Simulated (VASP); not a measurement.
# TiSi16 (a cell with a defect) in VASP: single point with PBE+D3(BJ)

Aim: the single point of TiSi16 (a cell with a defect) with PBE+D3(BJ).

Everything below comes from runs of VASP 6.6.1. Logs are shortened: lines on timing, memory, paths and dates and some standing lists are left out, and cuts for length are marked.

## Step 1: The cell of the first run

The cell holds a defect, 17 atoms: a = 7.679 Å, b = 7.679 Å, c = 7.679 Å, α = 60.00°, β = 60.00°, γ = 60.00°.

## Step 2: Single point, PBE+D3(BJ)

INCAR reads:

```
  ALGO = Normal
  EDIFF = 1E-6
  ENCUT = 520
  GGA = PE
  ISIF = 2
  ISMEAR = -1
  IVDW = 12
  LASPH = T
  LCHARG = F
  LREAL = Auto
  LWAVE = F
  NBANDS = 52
  NELM = 60
  PREC = Accurate
  SIGMA = 0.05
```

KPOINTS reads:

```
k-points
0
Gamma
  2 2 2
```

POSCAR reads:

```
TiSi16
1.0
    0.0000000000      5.4300000000      5.4300000000
    5.4300000000      0.0000000000      5.4300000000
    5.4300000000      5.4300000000      0.0000000000
Si Ti
16 1
Direct
    0.0039971359      0.0038869318      0.0041045124
    0.1249803418      0.1250913015      0.1249535887
    0.0039697974      0.0038945864      0.4879630998
    0.1284302199      0.1280844193      0.6217360389
    0.0039565746      0.4880187995      0.0039823400
    0.1284095084      0.6214945316      0.1286616955
   -0.0044597696      0.5010608056      0.5015885300
    0.1283711802      0.6214030656      0.6213301276
    0.4879601635      0.0039144731      0.0040151561
    0.6216150728      0.1280866762      0.1286848607
    0.5013680719     -0.0048120365      0.5016012245
    0.6214999574      0.1280717601      0.6214853245
    0.5013637374      0.5010689210     -0.0042061603
    0.6212647026      0.6213230780      0.1285701719
    0.5013418265      0.5010657122      0.5015301341
    0.6248961080      0.6245459445      0.6251470825
    0.8749330711      0.8747741301      0.8750661731
```

Potentials or basis: VASP PAW PBE potentials, release 64 (Si, Ti_sv).

Run with:

```bash
cat potpaw_PBE.64/Si/POTCAR potpaw_PBE.64/Ti_sv/POTCAR > POTCAR
mpirun -np 1 vasp_std > vasp.out
```

OUTCAR:

```text
EDIFF = 1E-6
   ENCUT = 520
   GGA = PE
   ISIF = 2
   ISMEAR = -1
   IVDW = 12
   LASPH = T
   LREAL = Auto
   NELM = 60
   PREC = Accurate
 IVDW          = 12

 ion  position               nearest neighbor table
   1  0.004  0.004  0.004-   2 2.28   4 2.40  10 2.40   6 2.40  17 2.43
   2  0.125  0.125  0.125-   5 2.28   9 2.28   3 2.28   1 2.28
   3  0.004  0.004  0.488-   2 2.28   4 2.40  12 2.40   8 2.40  17 2.43
   4  0.128  0.128  0.622-  11 2.34   7 2.34   1 2.40   3 2.40  17 2.75
   5  0.004  0.488  0.004-   2 2.28   6 2.40   8 2.40  14 2.40  17 2.42
   6  0.128  0.621  0.129-   7 2.34  13 2.34   1 2.40   5 2.40  17 2.75
   7  0.996  0.501  0.502-  16 2.32   8 2.34   6 2.34   4 2.34
   8  0.128  0.621  0.621-   7 2.34  15 2.34   3 2.40   5 2.40  17 2.75
   9  0.488  0.004  0.004-   2 2.28  10 2.40  12 2.40  14 2.40  17 2.43
  10  0.622  0.128  0.129-  11 2.34  13 2.34   1 2.40   9 2.40  17 2.75
  11  0.501  0.995  0.502-  16 2.32  12 2.34  10 2.34   4 2.34
  12  0.621  0.128  0.621-  11 2.34  15 2.34   3 2.40   9 2.40  17 2.75
  13  0.501  0.501  0.996-  16 2.32  14 2.34   6 2.34  10 2.34
  14  0.621  0.621  0.129-  13 2.34  15 2.34   9 2.40   5 2.40  17 2.75
  15  0.501  0.501  0.502-  16 2.32  14 2.34   8 2.34  12 2.34
  16  0.625  0.625  0.625-  11 2.32   7 2.32  13 2.32  15 2.32
  17  0.875  0.875  0.875-   5 2.42   9 2.43   3 2.43   1 2.43   4 2.75  10 2.75  12 2.75   6 2.75
                             8 2.75  14 2.75

  LATTYP: Found a face centered cubic cell.
 ALAT       =    10.8600000000

  Lattice vectors:

 A1 = (   0.0000000000,   5.4300000000,   5.4300000000)
 A2 = (   5.4300000000,   0.0000000000,   5.4300000000)
 A3 = (   5.4300000000,   5.4300000000,   0.0000000000)

Analysis of symmetry for initial positions (statically):
=====================================================================
 Subroutine PRICEL returns:
 Original cell was already a primitive cell.

 Routine SETGRP: Setting up the symmetry group for a
 face centered cubic supercell.

 Subroutine GETGRP returns: Found  1 space group operations
 (whereof  1 operations were pure point group operations)
 out of a pool of 48 trial point group operations.

The static configuration has the point symmetry C_1 .

Analysis of symmetry for dynamics (positions and initial velocities):
=====================================================================
 Subroutine PRICEL returns:
 Original cell was already a primitive cell.

 Routine SETGRP: Setting up the symmetry group for a
 face centered cubic supercell.

 Subroutine GETGRP returns: Found  1 space group operations
 (whereof  1 operations were pure point group operations)
 out of a pool of 48 trial point group operations.

The dynamic configuration has the point symmetry C_1 .
[... 122 lines left out ...]
   PSTRESS=    0.0 pullay stress
   NELECT =      76.0000    total number of electrons
   NUPDOWN=      -1.0000    fix difference up-down
   EMIN   =  10.00;   EMAX   =-10.00  energy-range for DOS
   EFERMI =   0.00;   METHOD = LEGACY
   ISMEAR =    -1;   SIGMA  =   0.05  broadening in eV -4-tet -1-fermi 0-gaus
   EFERMI_NEDOS =   21; number of points for ismear=-14 and -15
   IALGO  =     38    algorithm
   IMIX   =      4    mixing-type and parameters
     AMIX     =   0.40;   BMIX     =  1.00
     AMIX_MAG =   1.60;   BMIX_MAG =  1.00
  volume/ion in A,a.u.               =      18.84       127.11
  Fermi-wavevector in a.u.,A,eV,Ry     =   1.013607  1.915439 13.978610  1.027399
  Thomas-Fermi vector in A             =   2.146786
   LORBIT       =      0    0 simple, 1 ext, 2 COOP (PROOUT), +10 PAW based schemes
   GGA     = PE    functional components
   LHFCALC =     F    Hartree Fock is set to
   AEXX    =    0.0000 exact exchange contribution
   IVDW    =    12    specifies the selected vdW correction
   LEPSILON=     F    determine dielectric tensor
   LRPA    =     F    only Hartree local field effects (RPA)
 non-spin polarized calculation
  energy-cutoff  :      520.00
  volume of cell :      320.21
 maximum number of plane-waves:      8646
 NGX is ok and might be reduce to    60

 number of electron      75.9999998 magnetization

 Free energy of the ion-electron system (eV)
  ---------------------------------------------------
  ext. energy  EPLUGINS =         0.00000000
  ---------------------------------------------------
  free energy    TOTEN  =       -92.26412958 eV

  energy without entropy =      -92.16662559  energy(sigma->0) =      -92.21537759

 E-fermi :   6.9247     XC(G=0):  -9.7507

 val. band max:        6.8970763047   @ k =   0.5000   0.5000   0.0000
 cond. band min:       6.9656453759   @ k =   0.5000   0.0000   0.0000
 fundamental gap:      0.0685690712
 Fermi energy:         6.9246917607

 k-point     1 :       0.0000    0.0000    0.0000
  band No.  band energies     occupation
      1     -49.8533      2.00000
      2     -26.2274      2.00000
      3     -26.2274      2.00000
      4     -26.2271      2.00000
      5      -5.7206      2.00000
      6      -3.5173      2.00000
[... 413 lines left out ...]
     49       9.8743      0.00000
     50      10.5395      0.00000
 [bands above 50 left out]

------------------------ aborting loop because EDIFF is reached ----------------------------------------

 Edisp (eV)   -5.83777

 E8    (eV) :    -2.4422

  FORCE on cell =-STRESS in cart. coord.  units (eV):
  Direction    XX          YY          ZZ          XY          YZ          ZX
  --------------------------------------------------------------------------------------
  -------------------------------------------------------------------------------------
  Total       1.90515     1.89823     1.91804     0.00566     0.00220     0.00783
  in kB       9.53259     9.49796     9.59708     0.02834     0.01102     0.03920
  external pressure =        9.54 kB  Pullay stress =        0.00 kB

 VOLUME and BASIS-vectors are now :
 -----------------------------------------------------------------------------
  energy-cutoff  :      520.00
  volume of cell :      320.21
      direct lattice vectors                 reciprocal lattice vectors
     0.000000000  5.430000000  5.430000000    -0.092081031  0.092081031  0.092081031
     5.430000000  0.000000000  5.430000000     0.092081031 -0.092081031  0.092081031
     5.430000000  5.430000000  0.000000000     0.092081031  0.092081031 -0.092081031

 POSITION                                       TOTAL-FORCE (eV/Angst)
 -----------------------------------------------------------------------------------
      0.04339      0.04399      0.04281        -0.014846     -0.010334     -0.017962
      1.35774      1.35714      1.35789        -0.000512      0.000582     -0.000708
      2.67079      2.67120      0.04270         0.008801      0.013660     -0.020245
      4.07153      4.07340      1.39287         0.000155     -0.002519      0.009970
      2.67157      0.04311      2.67143         0.013362     -0.016819      0.010040
      4.07335      1.39590      4.07198        -0.004839     -0.000260     -0.003197
[... 9 lines left out ...]
      6.78583      6.78773      6.78447         0.000888     -0.000232      0.001664
      9.50163      9.50250      9.50091         0.001484     -0.001689      0.002304
 -----------------------------------------------------------------------------------
    total drift:                               -0.000335     -0.000811     -0.001171

  FREE ENERGIE OF THE ION-ELECTRON SYSTEM (eV)
  ---------------------------------------------------
  free  energy   TOTEN  =       -98.1019034564 eV

  energy  without entropy=      -98.0043994653  energy(sigma->0) =      -98.05315146
```

OSZICAR:

```text
N       E                     dE             d eps       ncg     rms          rms(c)
DAV:   1     0.345175252954E+03    0.34518E+03   -0.30863E+04   848   0.126E+03
DAV:   2    -0.584710144483E+02   -0.40365E+03   -0.38479E+03   964   0.248E+02
DAV:   3    -0.927893718610E+02   -0.34318E+02   -0.33413E+02  1208   0.660E+01
DAV:   4    -0.951256563636E+02   -0.23363E+01   -0.23004E+01  1280   0.147E+01
DAV:   5    -0.951800356673E+02   -0.54379E-01   -0.54275E-01  1096   0.218E+00    0.187E+01
DAV:   6    -0.944106012477E+02    0.76943E+00   -0.16177E+01  1136   0.192E+01    0.145E+01
DAV:   7    -0.930357641976E+02    0.13748E+01   -0.20641E+01  1120   0.226E+01    0.942E+00
DAV:   8    -0.923395670249E+02    0.69620E+00   -0.14561E+00  1008   0.557E+00    0.277E+00
DAV:   9    -0.922597500314E+02    0.79817E-01   -0.45048E-01  1272   0.273E+00    0.539E-01
DAV:  10    -0.922622841522E+02   -0.25341E-02   -0.18121E-02  1048   0.500E-01    0.386E-01
DAV:  11    -0.922641036368E+02   -0.18195E-02   -0.35816E-03   984   0.252E-01    0.186E-01
DAV:  12    -0.922640823847E+02    0.21252E-04   -0.10184E-03  1060   0.160E-01    0.477E-02
DAV:  13    -0.922641267167E+02   -0.44332E-04   -0.12148E-04  1008   0.462E-02    0.173E-02
DAV:  14    -0.922641283592E+02   -0.16425E-05   -0.19047E-05  1004   0.192E-02    0.667E-03
DAV:  15    -0.922641301300E+02   -0.17708E-05   -0.28545E-06   896   0.733E-03    0.358E-03
DAV:  16    -0.922641295847E+02    0.54534E-06   -0.18390E-07   540   0.197E-03
   1 F= -.98101903E+02 E0= -.98053151E+02  d E =-.975040E-01
```

Wall time 3.1 min (1 thread of AMD EPYC 9R45 (Zen 5), shared host); peak memory 0.46 GiB.

Results:

* Free energy: -98.1019 eV
* Pressure: 1.0 GPa
* Largest force: 0.026 eV/Å
* Band gap on the k mesh: zero (bands 38 and 39 overlap by 0.44 eV)
* Dispersion energy per atom: -0.343 eV

Forces on the atoms (eV/Å):
```
Si  -0.015 -0.010 -0.018
Si  -0.001  0.001 -0.001
Si   0.009  0.014 -0.020
Si   0.000 -0.003  0.010
Si   0.013 -0.017  0.010
Si  -0.005  0.000 -0.003
Si  -0.002  0.003  0.005
Si   0.004  0.004 -0.001
Si  -0.019  0.015  0.007
Si   0.005 -0.005  0.000
Si   0.002 -0.001  0.004
Si   0.004 -0.001  0.002
Si   0.005  0.005 -0.003
Si  -0.001  0.003  0.008
Si  -0.004 -0.006 -0.004
Si   0.001  0.000  0.002
Ti   0.001 -0.002  0.002
```

Caveat: the k points lie up to 0.50 Å⁻¹ apart.

The gap in the log of VASP goes by the Fermi energy; the results here count the filled bands.